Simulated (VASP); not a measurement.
SnSe2:

```xyz
3
Lattice="3.8110 0.0000 0.0000 -1.9055 3.3004 0.0000 0.0000 0.0000 6.1360" Properties=species:S:1:pos:R:3 pbc="T T T"
Sn    0.0000    0.0000    0.0000
Se    0.0000    2.2003    1.5279
Se    1.9055    1.1001    4.6081
```

```yaml
Program: VASP 6.6.1
Task: relaxation of cell and atoms
Functional: r2SCAN
Potentials_or_basis: VASP PAW PBE potentials, release 64 (Sn_d, Se)
Cutoff: 600 eV
k_mesh: 9 × 9 × 6
Occupations: gaussian, width 0.02 eV
Spin: no spin polarisation
```

At the start: pressure 3.7 GPa; volume 25.73 Å³/atom.

Question: Where does the relaxation end?

Answer: Over 11 steps the energy falls by 17.6 meV/atom and the volume is 27.86 Å³/atom (+8.3 %); space group P-3m1 (No. 164, to 0.1 Å) before and after.

Step by step:
```csv
step,energy change (eV),largest force (eV/Å),pressure (GPa),volume (Å³)
1,0.0000,0.5338,3.65,77.18
2,-0.0068,0.5174,-2.86,83.92
3,-0.0450,0.0461,-0.05,80.56
4,-0.0450,0.0354,0.02,80.49
5,-0.0464,0.0562,0.07,80.52
6,-0.0475,0.0989,0.16,80.57
7,-0.0486,0.0930,0.10,80.89
8,-0.0511,0.0757,-0.05,81.82
9,-0.0525,0.0428,-0.27,83.70
10,-0.0504,0.1407,0.70,83.19
11,-0.0528,0.0043,-0.02,83.57
```

Final structure:
```
CELL_PARAMETERS angstrom
3.84255 0.00000 0.00000
-1.92128 3.32775 0.00000
0.00000 0.00000 6.53533
ATOMIC_POSITIONS crystal
Sn 0.00000 0.00000 0.00000
Se 0.33333 0.66667 0.24086
Se 0.66667 0.33333 0.75914
```

Caveat: the PAW data sets were made with another functional, which shifts forces and pressure a little.

Timing: the r2SCAN cell relaxation behind this (3 atoms in its input) took 23 min on one MPI rank of Intel Xeon 6975P-C (Granite Rapids). Launch command: `mpirun -np 1 vasp_std > vasp.out`. The host was shared with other jobs.
